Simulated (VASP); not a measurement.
# TePb: single point with PBE

The system is TePb.

```xyz
2
Lattice="0.0000 3.2509 3.2509 3.2509 0.0000 3.2509 3.2509 3.2509 0.0000" Properties=species:S:1:pos:R:3 pbc="T T T"
Pb    3.2509    3.2509    3.2509
Te    0.0000    0.0000    0.0000
```

```yaml
Program: VASP 6.6.1
Task: single point
Functional: PBE
Potentials_or_basis: VASP PAW PBE potentials, release 64 (Pb_d, Te)
Cutoff: 500 eV
k_mesh: 10 × 10 × 10
Occupations: gaussian, width 0.05 eV
Spin: no spin polarisation
Dipole_correction: no
Further_INCAR_settings: ALGO = Normal; EDIFF = 1e-06; NBANDS = 17
```

```
Pressure               : 1.2 GPa
Band gap on the k mesh : 0.77 eV
```

Levels at points of the mesh, in eV from the valence-band top:
```tsv
k point	band 6	band 7	band 8	band 9	band 10	band 11	band 12	band 13	band 14	band 15
(0.00, 0.00, 0.00)	-11.86	-5.64	-1.27	-1.27	-1.27	4.06	4.06	4.06	5.84	5.84
(0.50, 0.00, 0.00)	-10.48	-8.49	-0.83	-0.83	0.00	0.77	1.32	1.32	8.37	9.21
(0.50, 0.50, 0.00)	-10.25	-7.26	-4.35	-2.69	-2.69	3.37	5.41	5.41	6.61	10.06
```

It took 42 s on 1 thread of Intel Xeon 8481C, with other jobs on the host, peak memory 0.23 GiB.

Caveat: spin-orbit coupling is left out, which moves the levels of the heavy elements. A k mesh can miss the band edges.
